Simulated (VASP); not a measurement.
Si2Mo, 3 atoms in the cell. The structure is tetragonal, space group I4/mmm (No. 139). Conventional cell: a = 3.190 Å, b = 3.190 Å, c = 8.232 Å, α = 90.00°, β = 90.00°, γ = 90.00°. Si (site symmetry 4mm) has 5 Mo at 2.63 to 2.76 Å and 9 Si at 2.66 to 3.19 Å within 3.5 Å. Mo (site symmetry 4/mmm) has 10 Si at 2.63 to 2.76 Å and 4 Mo at 3.19 Å within 3.5 Å.  This cell differs from its parent crystal: strain +0.0525 x Voigt [0, 0, 1, 0, 0, 0].

| Item | Value |
| --- | --- |
| Program | VASP 6.6.1 |
| Task | single point |
| Functional | PBEsol |
| Potentials or basis | VASP PAW PBE potentials, release 64 (Si, Mo_sv) |
| Cutoff | 520 eV |
| k mesh | 20 × 20 × 20 |
| Occupations | gaussian, width 0.15 eV |
| Spin | no spin polarisation |
| Dipole correction | no |
| Further INCAR settings | ALGO = Normal; EDIFF = 1e-06; NBANDS = 18 |

Potentials or basis: VASP PAW PBE potentials, release 64 (Si, Mo_sv).

Command:

```bash
$ cat potpaw_PBE.64/Si/POTCAR potpaw_PBE.64/Mo_sv/POTCAR > POTCAR
$ mpirun -np 1 vasp_std > vasp.out
```

Hardware: 1 thread of Intel Xeon 8259CL, on a shared host.

Problem. How long does it take, and how much memory?

Solution. It took 20 min on 1 thread of Intel Xeon 8259CL, with other jobs on the host, peak memory 0.57 GiB. Counts: scf iterations 13, k points 641.
